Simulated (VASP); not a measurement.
A run of VASP 6.6.1 is set up as follows.

The input INCAR:

```
PREC = Accurate
ENCUT = 520
EDIFF = 1E-7
ISMEAR = 0
SIGMA = 0.15
LREAL = False
LASPH = True
NELM = 60
ALGO = Normal
ISIF = 2
LWAVE = False
LCHARG = True
GGA = PS
LELF = True
LVHAR = True
NBANDS = 16
```

The input KPOINTS:

```
regular mesh
0
Gamma
  16 16 16
```

POSCAR

```
ZrS
1.0
    0.3052577086      2.5992785650      2.5992785650
    2.5992785650      0.3052577086      2.5992785650
    2.5992785650      2.5992785650      0.3052577086
Zr S
1 1
Direct
    0.0000000000      0.0000000000      0.0000000000
    0.5000000000      0.5000000000      0.5000000000
```

Potentials or basis: VASP PAW PBE potentials, release 64 (Zr_sv, S).

Command:

```bash
$ cat potpaw_PBE.64/Zr_sv/POTCAR potpaw_PBE.64/S/POTCAR > POTCAR
$ mpirun -np 1 vasp_std > vasp.out
```

**Question.** Predict the band gap on the k mesh.

**Answer.** Zero (bands 9 and 10 overlap by 2.55 eV).

**Question.** Predict the pressure.

**Answer.** 38.0 GPa.

Stress tensor (GPa, compression positive):
```
38.04 -2.48 -2.48
-2.48 38.04 -2.48
-2.48 -2.48 38.04
```

Caveat: the cell stands under pressure; the PAW data sets were made with another functional, which shifts forces and pressure a little.

Time and hardware: the PBEsol single point behind this (2 atoms in its input) took 5.2 min of wall time on one MPI rank of Intel Xeon Platinum 8259CL (Skylake/Cascade Lake). The host was shared with other jobs.
